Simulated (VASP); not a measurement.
## Be3ZnSe4: relaxation of cell and atoms with PBE

Be3ZnSe4:

```
Be Zn Se
1.0
     5.00589    0.00000    0.00000
    -2.50294    4.33523    0.00000
     0.00000    0.00000    6.73554
Be Zn Se
3 1 4
Direct
  0.50000 0.00000 0.75931
  0.00000 0.50000 0.75931
  0.50000 0.50000 0.75931
  0.00000 0.00000 0.15133
  0.33333 0.66667 0.50147
  0.66667 0.33333 0.50147
  0.00000 0.00000 0.56270
  0.00000 0.00000 0.83940
```

The cell was generated, and may not be a known phase.

```
Program                : VASP 6.6.1
Task                   : relaxation of cell and atoms
Functional             : PBE
Potentials or basis    : VASP PAW PBE potentials, release 64 (Be, Zn, Se)
Cutoff                 : 600 eV
k mesh                 : 3 × 3 × 2
Occupations            : gaussian, width 0.15 eV
Spin                   : no spin polarisation
Dipole correction      : no
Further INCAR settings : ALGO = Normal; EDIFF = 1e-07; IBRION = 2; EDIFFG = -0.08; NSW = 36; ISIF = 3
```

| Item | Value |
| --- | --- |
| Relaxed volume | 32.79 Å³/atom |
| Relaxed cell | a = 6.104 Å, b = 6.104 Å, c = 8.130 Å, α = 90.00°, β = 90.00°, γ = 120.00° |
| Space group after relaxing (to 0.1 Å) | P6mm (No. 183) |
| Energy gained by relaxing | 1298.4 meV/atom |
| Ionic steps | 26 |
| Pressure after relaxing | -0.1 GPa |
| Largest force after relaxing | 0.060 eV/Å |
| Band gap on the k mesh | 0.38 eV (least direct gap 0.39 eV) |

Forces in eV/Å, atoms in the order of the input:
```
Be   0.000  0.000  0.040
Be   0.000  0.000  0.040
Be   0.000  0.000  0.040
Zn   0.000  0.000 -0.059
Se   0.000  0.000  0.008
Se   0.000  0.000  0.008
Se   0.000  0.000 -0.019
Se   0.000  0.000 -0.060
```

Step by step:
```
step  energy change (eV)  largest force (eV/Å)  pressure (GPa)  volume (Å³)
   1              0.0000               16.8633           27.91       146.17
   2             -5.4481                2.7250           -4.82       222.48
   3             -6.5756                3.7054           -0.16       182.02
   4             -6.5807                3.4506           -0.98       185.85
   5             -6.5836                3.5482           -0.68       184.40
   6             -7.2534                2.0244           -0.73       185.28
   7             -7.2534                2.0260           -0.73       185.28
   8             -7.8561                2.8563            1.54       183.08
   9             -7.5765                6.9970           14.32       177.21
  10             -8.0776                3.9253            4.31       181.19
  11             -8.4756                2.2686            4.26       184.68
  12             -9.0314                2.8968            5.94       195.39
  13             -9.4380                2.7728            4.55       207.49
  14             -9.9422                2.6225            1.84       246.65
  15            -10.2745                1.4178            0.39       252.11
  16            -10.3513                0.4847           -0.43       256.56
  17            -10.3519                0.5772           -0.38       256.19
  18            -10.3697                0.3028            0.08       254.96
  19            -10.3707                0.3926            0.21       254.63
  20            -10.3762                0.1633            0.22       255.29
  21            -10.3781                0.1432            0.23       255.96
  22            -10.3810                0.1290            0.10       257.45
  23            -10.3836                0.1481           -0.25       261.77
  24            -10.3852                0.0944           -0.19       262.28
  25            -10.3860                0.1253           -0.13       262.85
  26            -10.3868                0.0599           -0.08       262.32
```

Final structure:
```
Be Zn Se
1.0
     6.10403    0.00000    0.00000
    -3.05202    5.28625    0.00000
     0.00000    0.00000    8.12970
Be Zn Se
3 1 4
Direct
  0.50000 0.00000 0.73537
  0.00000 0.50000 0.73537
  0.50000 0.50000 0.73537
  0.00000 0.00000 0.14728
  0.33333 0.66667 0.60175
  0.66667 0.33333 0.60175
  0.00000 0.00000 0.41811
  0.00000 0.00000 0.85928
```

Levels at points of the mesh, in eV from the valence-band top:
```tsv
k point	band 19	band 20	band 21	band 22	band 23	band 24
(0.00, 0.00, 0.00)	-1.06	-0.01	-0.01	0.38	1.24	1.24
(0.00, 0.00, 0.50)	-1.93	0.00	0.00	0.50	1.22	1.22
```

Run time: 8.9 min on 1 thread of Intel Xeon 8481C, with other jobs on the host, peak memory 0.3 GiB.

Caveat: the k points lie up to 0.40 Å⁻¹ apart in the final cell; the volume moved by over 15 % at a fixed basis, so the end points are rough; semilocal functionals underestimate gaps, and a narrow one can read as zero; the relaxation stopped at a loose force limit of 0.08 eV/Å, so its end isn't a converged minimum. A k mesh can miss the band edges.
